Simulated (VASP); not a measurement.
The system is AlGa2P3.

```
Al Ga P
1.0
    -0.08080   -4.00391   -0.07506
     7.81852    0.16161    0.09327
    -1.81535    2.12071    8.13886
Al Ga P
2 4 6
Cartesian
  1.9020 -2.0674 -0.1811
  5.8284 -2.0397 -0.0322
  1.9482 -1.7786 5.6124
  5.9950 -1.8427 5.5380
  0.0850 -0.0022 2.7282
  4.0354 0.2199 2.8542
  1.9844 0.2059 6.7476
  5.9272 0.3007 6.8086
  1.9753 0.0972 1.1265
  5.9152 0.2621 1.2799
  0.0029 -1.8939 4.1427
  3.7457 -1.8691 4.2396
```

| Quantity | Value |
| --- | --- |
| Program | VASP 6.6.1 |
| Task | relaxation of cell and atoms |
| Functional | PBE |
| Potentials or basis | VASP PAW PBE potentials, release 64 (Al, Ga_d, P) |
| Cutoff | 600 eV |
| k mesh | 4 × 2 × 4 |
| Occupations | gaussian, width 0.1 eV |
| Spin | no spin polarisation |

At the start: pressure 1.7 GPa; volume 21.18 Å³/atom.

**Question.** How do energy, volume and symmetry change on relaxing?

**Answer.** Over 19 steps the energy falls by 178.1 meV/atom and the volume is 20.90 Å³/atom (-1.3 %); space group P1 (No. 1, to 0.1 Å) before, I-4m2 (No. 119, to 0.1 Å).

The path:
```csv
step,energy change (eV),largest force (eV/Å),pressure (GPa),volume (Å³)
1,0.0000,4.3041,1.70,254.11
2,-1.3615,1.6210,-2.41,262.00
3,-1.4296,1.3345,-2.18,260.36
4,-1.9075,0.8218,0.04,251.22
5,-1.9544,0.7774,1.22,247.49
6,-2.0885,0.4390,0.01,250.80
7,-2.0887,0.4391,-0.05,250.94
8,-2.1190,0.1603,-0.18,251.35
9,-2.1195,0.1461,-0.21,251.41
10,-2.1257,0.1127,0.11,250.41
11,-2.1266,0.1113,0.28,249.90
12,-2.1314,0.0784,0.01,250.74
13,-2.1322,0.0993,-0.15,251.25
14,-2.1356,0.0593,-0.02,250.95
15,-2.1362,0.0579,0.01,250.83
16,-2.1362,0.0611,0.02,250.78
17,-2.1372,0.0400,0.01,250.77
18,-2.1373,0.0302,0.01,250.77
19,-2.1375,0.0179,-0.01,250.81
```

Final structure:
```
Al Ga P
1.0
    -0.00001   -3.91289    0.00281
     7.82468    0.00093   -0.00195
    -1.95332    1.96151    8.19089
Al Ga P
2 4 6
Direct
  0.50080 0.24971 0.99987
  0.49996 0.75003 0.00002
  0.83178 0.41701 0.66680
  0.83437 0.91613 0.66669
  0.16746 0.08375 0.33387
  0.16552 0.58337 0.33267
  0.41601 0.45868 0.83450
  0.41813 0.95830 0.83426
  0.08357 0.29128 0.16556
  0.08261 0.79197 0.16570
  0.75069 0.12503 0.50060
  0.74911 0.62472 0.49946
```

The PBE cell relaxation behind this (12 atoms in its input) took 96 min (wall time) on one MPI rank of virtual AMD Turin. Command: `mpirun -np 1 vasp_std > vasp.out`. The host was shared with other jobs, which can slow a run.
